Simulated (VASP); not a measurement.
# Al (Fm-3m) in VASP: single point with PBE

Aim: the single point of Al with PBE.

Program: VASP 6.6.1. These are calculated values, not measurements. Logs are shortened: lines on timing, memory, paths and dates and some standing lists are left out, and cuts for length are marked.

## (1) The cell of the first run

The structure is cubic, space group Fm-3m (No. 225). Conventional cell: a = 4.041 Å, b = 4.041 Å, c = 4.041 Å, α = 90.00°, β = 90.00°, γ = 90.00°. Within 3.8 Å of Al (site symmetry m-3m) lie 12 Al at 2.86 Å.

## (2) Single point, PBE

The input, INCAR:

```
PREC     = Accurate       # precision mode
ENCUT    = 500            # plane-wave cutoff, eV
EDIFF    = 1E-6           # SCF threshold, eV
ISMEAR   = 0              # smearing method
SIGMA    = 0.1            # smearing width, eV
LREAL    = F              # projectors in reciprocal space
LASPH    = T              # aspherical terms in the spheres
NELM     = 120            # most SCF steps
ALGO     = Normal         # electronic algorithm
ISIF     = 2              # what is computed and relaxed
LWAVE    = F              # write WAVECAR
LCHARG   = T              # write CHGCAR
GGA      = PE             # functional
LELF     = T              # ELF
LVHAR    = T            
NBANDS   = 8              # bands
GGA_COMPAT= F
```

The input, KPOINTS:

```
regular mesh
0
Gamma
  18 18 18
```

The input, POSCAR:

```
Al
1.0
    0.0000000000      2.0204130983      2.0204130983
    2.0204130983      0.0000000000      2.0204130983
    2.0204130983      2.0204130983      0.0000000000
Al
1
Direct
    0.0000000000      0.0000000000      0.0000000000
```

Potentials or basis: VASP PAW PBE potentials, release 64 (Al).

On the command line:

```console
$ cat potpaw_PBE.64/Al/POTCAR > POTCAR
$ mpirun -np 1 vasp_std > vasp.out
```

OUTCAR:

```text
PREC = Accurate
   ENCUT = 500
   EDIFF = 1E-6
   ISMEAR = 0
   LREAL = F
   LASPH = T
   NELM = 120
   ISIF = 2
   GGA = PE

 ion  position               nearest neighbor table
   1  0.000  0.000  0.000-

  LATTYP: Found a face centered cubic cell.
 ALAT       =     4.0408261966

  Lattice vectors:

 A1 = (   0.0000000000,   2.0204130983,   2.0204130983)
 A2 = (   2.0204130983,   0.0000000000,   2.0204130983)
 A3 = (   2.0204130983,   2.0204130983,   0.0000000000)

Analysis of symmetry for initial positions (statically):
=====================================================================
 Subroutine PRICEL returns:
 Original cell was already a primitive cell.

 Routine SETGRP: Setting up the symmetry group for a
 face centered cubic supercell.

 Subroutine GETGRP returns: Found 48 space group operations
 (whereof 48 operations were pure point group operations)
 out of a pool of 48 trial point group operations.

The static configuration has the point symmetry O_h .

Analysis of symmetry for dynamics (positions and initial velocities):
=====================================================================
 Subroutine PRICEL returns:
 Original cell was already a primitive cell.

 Routine SETGRP: Setting up the symmetry group for a
 face centered cubic supercell.

 Subroutine GETGRP returns: Found 48 space group operations
 (whereof 48 operations were pure point group operations)
 out of a pool of 48 trial point group operations.

The dynamic configuration has the point symmetry O_h .

 Subroutine INISYM returns: Found 48 space group operations
 (whereof 48 operations are pure point group operations),
 and found     1 'primitive' translations

----------------------------------------------------------------------------------------

                                     Primitive cell

  volume of cell :      16.4949

  direct lattice vectors                    reciprocal lattice vectors
     0.000000000  2.020413098  2.020413098    -0.247474143  0.247474143  0.247474143
     2.020413098  0.000000000  2.020413098     0.247474143 -0.247474143  0.247474143
     2.020413098  2.020413098  0.000000000     0.247474143  0.247474143 -0.247474143

  length of vectors
     2.857295605  2.857295605  2.857295605     0.428637789  0.428637789  0.428637789

  position of ions in fractional coordinates (direct lattice)
     0.000000000  0.000000000  0.000000000

  ion indices of the primitive-cell ions
   primitive index   ion index
                 1           1

----------------------------------------------------------------------------------------

 KPOINTS: regular mesh

Automatic generation of k-mesh.
 Grid dimensions read from file:
 generate k-points for:   18   18   18

 Generating k-lattice:

  Cartesian coordinates                     Fractional coordinates (reciprocal lattice)
    -0.013748563  0.013748563  0.013748563     0.055555556  0.000000000  0.000000000
     0.013748563 -0.013748563  0.013748563     0.000000000  0.055555556  0.000000000
     0.013748563  0.013748563 -0.013748563     0.000000000  0.000000000  0.055555556

  Length of vectors
     0.023813211  0.023813211  0.023813211

  Shift w.r.t. Gamma in fractional coordinates (k-lattice)
     0.000000000  0.000000000  0.000000000

 Subroutine IBZKPT returns following result:
 ===========================================

 Found    195 irreducible k-points:

 Following reciprocal coordinates:
            Coordinates               Weight
  0.000000  0.000000  0.000000      1.000000
  0.055556  0.000000  0.000000      8.000000
  0.111111  0.000000  0.000000      8.000000
  0.166667  0.000000  0.000000      8.000000
  0.222222  0.000000  0.000000      8.000000
  0.277778  0.000000  0.000000      8.000000
[... 16 lines left out ...]
 -0.277778  0.055556  0.000000     24.000000
 -0.222222  0.055556  0.000000     24.000000
 [... further k-points ...]
   k-points           NKPTS =    195   k-points in BZ     NKDIM =    195   number of bands    NBANDS=      8
   number of dos      NEDOS =    301   number of ions     NIONS =      1
   total plane-waves  NPLWV =  13824
   dimension x,y,z NGX =    24 NGY =   24 NGZ =   24
   dimension x,y,z NGXF=    48 NGYF=   48 NGZF=   48
   ions per type =               1
   NGX,Y,Z   is equivalent  to a cutoff of  13.96, 13.96, 13.96 a.u.
   NGXF,Y,Z  is equivalent  to a cutoff of  27.93, 27.93, 27.93 a.u.
 SYSTEM =  unknown system
   PREC   = accura    normal or accurate (medium, high low for compatibility)
   ISTART =      0    job   : 0-new  1-cont  2-samecut
   ICHARG =      2    charge: 1-file 2-atom 10-const
   ISPIN  =      1    spin polarized calculation?
   LNONCOLLINEAR =      F non collinear calculations
   LSORBIT =      F    spin-orbit coupling
   LASPH  =      T    aspherical Exc in radial PAW
   ENCUT  =  500.0 eV  36.75 Ry    6.06 a.u.   5.21  5.21  5.21*2*pi/ulx,y,z
   NELM   =    120;   NELMIN=  2; NELMDL= -5     # of ELM steps
   EDIFF  = 0.1E-05   stopping-criterion for ELM
   LREAL  =      F    real-space projection
   EDIFFG = 0.1E-04   stopping-criterion for IOM
   NSW    =      0    number of steps for IOM
   IBRION =     -1    ionic relax: 0-MD 1-quasi-New 2-CG
   NFREE  =      0    steps in history (QN), initial steepest desc. (CG)
   ISIF   =      2    stress and relaxation
   ISYM   =      2    0-nonsym 1-usesym 2-fastsym
   POTIM  = 0.5000    time-step for ionic-motion
   TEBEG  =    0.0;   TEEND  =   0.0 temperature during run
   PSTRESS=    0.0 pullay stress
   NELECT =       3.0000    total number of electrons
   NUPDOWN=      -1.0000    fix difference up-down
   EMIN   =  10.00;   EMAX   =-10.00  energy-range for DOS
   EFERMI =   0.00;   METHOD = LEGACY
   ISMEAR =     0;   SIGMA  =   0.10  broadening in eV -4-tet -1-fermi 0-gaus
   EFERMI_NEDOS =   21; number of points for ismear=-14 and -15
   IALGO  =     38    algorithm
   IMIX   =      4    mixing-type and parameters
     AMIX     =   0.40;   BMIX     =  1.00
     AMIX_MAG =   1.60;   BMIX_MAG =  1.00
  volume/ion in A,a.u.               =      16.49       111.31
  Fermi-wavevector in a.u.,A,eV,Ry     =   0.927538  1.752793 11.705458  0.860327
  Thomas-Fermi vector in A             =   2.053618
   LORBIT       =      0    0 simple, 1 ext, 2 COOP (PROOUT), +10 PAW based schemes
   GGA     = PE    functional components
   LHFCALC =     F    Hartree Fock is set to
   AEXX    =    0.0000 exact exchange contribution
   IVDW    =     0    specifies the selected vdW correction
   LEPSILON=     F    determine dielectric tensor
   LRPA    =     F    only Hartree local field effects (RPA)
 non-spin polarized calculation
 Gauss-broadening in eV      SIGMA  =   0.10
  energy-cutoff  :      500.00
  volume of cell :       16.49
 maximum number of plane-waves:       444
 NGX is ok and might be reduce to    24

 number of electron       3.0000000 magnetization

 Free energy of the ion-electron system (eV)
  ---------------------------------------------------
  ext. energy  EPLUGINS =         0.00000000
  ---------------------------------------------------
  free energy    TOTEN  =        -3.74452415 eV

  energy without entropy =       -3.74159765  energy(sigma->0) =       -3.74306090

 E-fermi :   7.9947     XC(G=0): -10.1976

 val. band max:        7.9881284096   @ k =  -0.2778   0.2778   0.0556
 cond. band min:       7.9952662850   @ k =  -0.2778   0.5000   0.2222
 fundamental gap:      0.0071378754
 Fermi energy:         7.9946556761

 k-point     1 :       0.0000    0.0000    0.0000
  band No.  band energies     occupation
      1      -3.1331      2.00000
      2      20.6245      0.00000
      3      20.6245      0.00000
      4      20.6245      0.00000
      5      22.1187      0.00000
      6      22.1187      0.00000
      7      22.1187      0.00000
      8      24.4716      0.00000

 k-point     2 :       0.0556    0.0000    0.0000
  band No.  band energies     occupation
      1      -3.0492      2.00000
      2      19.1068      0.00000
      3      20.3127      0.00000
      4      20.3127      0.00000
      5      22.5612      0.00000
      6      22.5612      0.00000
      7      22.6933      0.00000
      8      25.3549      0.00000

 k-point     3 :       0.1111    0.0000    0.0000
  band No.  band energies     occupation
      1      -2.7977      2.00000
      2      16.8839      0.00000
      3      19.8011      0.00000
      4      19.8011      0.00000
      5      22.7562      0.00000
      6      23.4346      0.00000
      7      23.4346      0.00000
      8      25.9239      0.00000

 k-point     4 :       0.1667    0.0000    0.0000
  band No.  band energies     occupation
      1      -2.3795      2.00000
      2      14.6465      0.00000
      3      19.3556      0.00000
      4      19.3556      0.00000
      5      22.5938      0.00000
      6      24.0384      0.00000
      7      24.0384      0.00000
      8      25.2792      0.00000

 k-point     5 :       0.2222    0.0000    0.0000
  band No.  band energies     occupation
      1      -1.7962      2.00000
      2      12.4851      0.00000
      3      19.0283      0.00000
      4      19.0283      0.00000
      5      22.4232      0.00000
      6      23.2660      0.00000
      7      23.2660      0.00000
      8      26.2172      0.00000

 k-point     6 :       0.2778    0.0000    0.0000
  band No.  band energies     occupation
      1      -1.0496      2.00000
      2      10.4308      0.00000
      3      18.8330      0.00000
      4      18.8330      0.00000
      5      22.2735      0.00000
      6      22.2735      0.00000
      7      22.3243      0.00000
      8      26.2744      0.00000

 k-point     7 :       0.3333    0.0000    0.0000
  band No.  band energies     occupation
      1      -0.1424      2.00000
      2       8.4992      0.00000
      3      18.7748      0.00000
      4      18.7748      0.00000
      5      21.3688      0.00000
      6      21.3688      0.00000
      7      22.3371      0.00000
      8      25.3406      0.00000
[... 133 lines left out ...]
 k-point    20 :      -0.4444    0.0556    0.0000
  band No.  band energies     occupation
      1       2.6507      2.00000
      2       4.5892      2.00000
      3      17.5106      0.00000
      4      18.6678      0.00000
      5      20.1088      0.00000
      6      20.4083      0.00000
      7      23.5212      0.00000
      8      24.4964      0.00000

 k-point    21 :      -0.3889    0.0556    0.0000
  band No.  band energies     occupation
      1       1.3840      2.00000
      2       6.1991      2.00000
      3      17.2381      0.00000
      4      19.2644      0.00000
      5      20.1427      0.00000
      6      20.7222      0.00000
      7      23.1911      0.00000
      8      25.1346      0.00000

 k-point    22 :      -0.3333    0.0556    0.0000
  band No.  band energies     occupation
      1       0.2681      2.00000
      2       7.9511      1.46236
      3      17.1107      0.00000
      4      19.9205      0.00000
      5      20.0967      0.00000
      6      21.4702      0.00000
      7      23.0012      0.00000
      8      25.8845      0.00000

 k-point    23 :      -0.2778    0.0556    0.0000
  band No.  band energies     occupation
      1      -0.6916      2.00000
      2       9.8363      0.00000
      3      17.1281      0.00000
      4      19.9998      0.00000
      5      20.8996      0.00000
      6      22.3347      0.00000
      7      22.9536      0.00000
      8      26.6751      0.00000

 k-point    24 :      -0.2222    0.0556    0.0000
  band No.  band energies     occupation
      1      -1.4916      2.00000
      2      11.8450      0.00000
      3      17.2901      0.00000
      4      20.1422      0.00000
      5      21.8881      0.00000
      6      22.9390      0.00000
      7      23.3864      0.00000
      8      25.5890      0.00000

 [... further k-points ...]
[... 5 lines left out ...]
  --------------------------------------------------------------------------------------
  -------------------------------------------------------------------------------------
  Total       -0.0009813     -0.0009813     -0.0009813     -0.0000000     -0.0000000      0.0000000
  in kB       -0.0953142     -0.0953142     -0.0953142     -0.0000000     -0.0000000      0.0000000
  external PRESSURE =      -0.0953142 kB  Pullay stress =       0.0000000 kB

 VOLUME and BASIS-vectors are now :
 -----------------------------------------------------------------------------
  energy-cutoff  :      500.00
  volume of cell :       16.49
      direct lattice vectors                 reciprocal lattice vectors
     0.000000000  2.020413098  2.020413098    -0.247474143  0.247474143  0.247474143
     2.020413098  0.000000000  2.020413098     0.247474143 -0.247474143  0.247474143
     2.020413098  2.020413098  0.000000000     0.247474143  0.247474143 -0.247474143

 POSITION                                       TOTAL-FORCE (eV/Angst)
 -----------------------------------------------------------------------------------
      0.00000      0.00000      0.00000         0.000000      0.000000      0.000000
 -----------------------------------------------------------------------------------
    total drift:                               -0.000000      0.000000      0.000000

  FREE ENERGIE OF THE ION-ELECTRON SYSTEM (eV)
  ---------------------------------------------------
  free  energy   TOTEN  =        -3.7445241472 eV

  energy  without entropy=       -3.7415976478  energy(sigma->0) =       -3.74306090
```

It took 9.4 s on 1 thread of Intel Xeon 8481C, shared host; peak memory 0.14 GiB.

What came out:

| Property | Result |
| --- | --- |
| Free energy | -3.7445 eV |
| Pressure | 0.0 GPa |
| Band gap on the k mesh | zero (an odd number of electrons rules out a gap without spin polarisation) |
